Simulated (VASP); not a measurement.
Wanted: the native input for a VASP 6.6.1 run.

```yaml
Task: G0W0 quasiparticle levels
Functional: PBE
Potentials_or_basis: VASP PAW PBE potentials, release 64 (Si_GW, Sn_d_GW)
Cutoff: 500 eV
k_mesh: 4 × 4 × 2
Occupations: gaussian, width 0.01 eV
Spin: no spin polarisation
Dipole_correction: no
GW_scheme: G0W0
GW_iterations: 1
Cutoff_of_the_response_function: 200
Frequency_points: 96
Empty_bands: 647
Further_INCAR_settings: ALGO = EVGW0; EDIFF = 1e-08; NBANDS = 660
```

Crystal: Si3Sn.

```xyz
4
Lattice="4.0376 0.0000 0.0000 0.0000 4.0376 0.0000 0.0000 0.0000 5.7486" Properties=species:S:1:pos:R:3 pbc="T T T"
Si    2.0188    0.0000    4.4529
Si    2.0188    2.0188    0.0000
Si    0.0000    2.0188    1.2957
Sn    0.0000    0.0000    2.8743
```

The input as run:

POSCAR

```
Si3Sn
1.0
    4.0376389111      0.0000000000      0.0000000000
    0.0000000000      4.0376389111      0.0000000000
    0.0000000000      0.0000000000      5.7486205317
Si Sn
3 1
Direct
    0.5000000000      0.0000000000      0.7746010626
    0.5000000000      0.5000000000      0.0000000000
    0.0000000000      0.5000000000      0.2253989374
    0.0000000000      0.0000000000      0.5000000000
```

INCAR.step1

```
PREC     = Accurate       # precision mode
ENCUT    = 500            # plane-wave cutoff, eV
EDIFF    = 1E-8           # SCF threshold, eV
ISMEAR   = 0              # smearing method
SIGMA    = 0.01           # smearing width, eV
LREAL    = False          # projectors in reciprocal space
LASPH    = True           # aspherical terms in the spheres
NELM     = 100            # most SCF steps
ALGO     = Normal         # electronic algorithm
LWAVE    = True           # write WAVECAR
LCHARG   = False          # write CHGCAR
GGA      = PE             # functional
```

INCAR.step2

```
PREC     = Accurate       # precision mode
ENCUT    = 500            # plane-wave cutoff, eV
EDIFF    = 1E-8           # SCF threshold, eV
ISMEAR   = 0              # smearing method
SIGMA    = 0.01           # smearing width, eV
LREAL    = False          # projectors in reciprocal space
LASPH    = True           # aspherical terms in the spheres
NELM     = 1              # most SCF steps
ALGO     = Exact          # electronic algorithm
LWAVE    = True           # write WAVECAR
LCHARG   = False          # write CHGCAR
GGA      = PE             # functional
NBANDS   = 660            # bands
LOPTICS  = True           # frequency-dependent dielectric function
ISTART   = 1
```

INCAR.step3

```
PREC     = Accurate       # precision mode
ENCUT    = 500            # plane-wave cutoff, eV
EDIFF    = 1E-8           # SCF threshold, eV
ISMEAR   = 0              # smearing method
SIGMA    = 0.01           # smearing width, eV
LREAL    = False          # projectors in reciprocal space
LASPH    = True           # aspherical terms in the spheres
ALGO     = EVGW0          # electronic algorithm
LWAVE    = False          # write WAVECAR
LCHARG   = False          # write CHGCAR
GGA      = PE             # functional
NELMGW   = 1            
NBANDS   = 660            # bands
ENCUTGW  = 200            # cutoff of the response function
NOMEGA   = 96             # frequency points
PRECFOCK = Fast         
ISTART   = 1            
NBANDSGW = 21           
OMEGAMAX = 20
```

KPOINTS

```
Automatic mesh
0
Gamma
  4 4 2
```

Potentials or basis: VASP PAW PBE potentials, release 64 (Si_GW, Sn_d_GW).

Command:

```bash
$ cat potpaw_PBE.64/Si_GW/POTCAR potpaw_PBE.64/Sn_d_GW/POTCAR > POTCAR
$ cp INCAR.step1 INCAR
$ mpirun -np 1 vasp_std > vasp.out
$ cp INCAR.step2 INCAR
$ mpirun -np 1 vasp_std > vasp.out
$ cp INCAR.step3 INCAR
$ mpirun -np 1 vasp_std > vasp.out
```

It gave:

| Quantity | Value |
| --- | --- |
| Quasiparticle gap | 0.67 eV |
| Least direct quasiparticle gap | 0.97 eV |
| Band gap of the starting levels on the mesh | 0.23 eV |
| Least direct gap of the starting levels on the mesh | 0.50 eV |

Caveat: the k points lie up to 0.55 Å⁻¹ apart; bands, screening cutoff and mesh are small and nothing is extrapolated, so the quasiparticle values aren't converged; spin-orbit coupling is left out, which moves the levels of the heavy elements.

Wall time 36 min on 1 thread of Intel(R) Xeon(R) 6975P-C (Granite Rapids), on a shared host, peak memory 2.2 GiB.
